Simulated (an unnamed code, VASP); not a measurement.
# One calculation of Si, two programs

```xyz
24
Lattice="7.7357 0.0000 0.0000 0.0000 7.7357 0.0000 0.0000 0.0000 21.4374" Properties=species:S:1:pos:R:3 pbc="T T T"
Si   -0.6482   -0.0218    7.2589
Si    8.7275    3.8507    7.8820
Si    4.8383    7.7359    8.0870
Si    3.1996    3.8704    7.1877
Si    3.8123    2.0776    8.6510
Si    3.7574    5.6851    8.6486
Si    0.0582    1.8243    8.6380
Si    0.0066    5.8610    8.6406
Si    1.8913    5.8845   10.1419
Si    1.9584    1.8462   10.1405
Si    5.7561    5.6147    9.9040
Si    5.8250    2.1011    9.9062
Si    5.7135    7.7234   11.0266
Si    5.7723    3.8545   11.4640
Si    1.8967   -0.0031   11.6078
Si    1.9113    3.8727   11.4808
Si    3.8491    4.0913   12.9106
Si    4.0043    7.7093   12.6922
Si   -0.0339    3.6974   12.9059
Si   -0.2366    7.7729   12.6492
Si   -1.0819    5.7040   13.4450
Si   -0.6677    1.8077   14.2361
Si    4.4547    5.9452   14.3128
Si    4.8565    2.0584   13.4313
```

Alike in both runs: functional PBE; k mesh 3 × 3 × 1; occupations gaussian, width 0.03 eV; no spin polarisation.

The unnamed code relaxed the structure, and its values are those at the end. VASP's run is a single point on that final structure, the one shown.

|  | VASP | unnamed code |
| --- | --- | --- |
| version | VASP 6.6.1 | unnamed code |
| potentials or method | VASP PAW PBE potentials, release 64 (Si) | scalar-relativistic, plane waves, PAW |
| plane-wave cutoff (eV) | 400 | 420 |
| valence electrons in the cell | 96 | 96 |

```csv
,VASP,unnamed code,unnamed code less VASP
gap on the k mesh at the Fermi level (eV),0.08,0.08,-0.003
least direct gap on the mesh (eV),0.24,0.24,0.000
rms of the force components (eV/Å),0.020,0.021,+0.0002
```

Cost of the runs:

|  | unnamed code | VASP |
| --- | --- | --- |
| wall time | 42 s | not given |
| run on | 8 threads | 1 core |
| processor | AMD EPYC 9R45 (Zen 5) | virtual AMD Turin |
| launch command | `dft run input.yaml --threads 8 --pin off --max-ram 20480MiB --backend cpu --events-out ev --progress --plain --runs-dir out` | `mpirun -np 1 vasp_std > vasp.out` |

Each time is that of a single run on a host shared with other jobs, which can slow it. The unnamed code's time covers its whole relaxation, of 13 steps. The unnamed code was a development build.
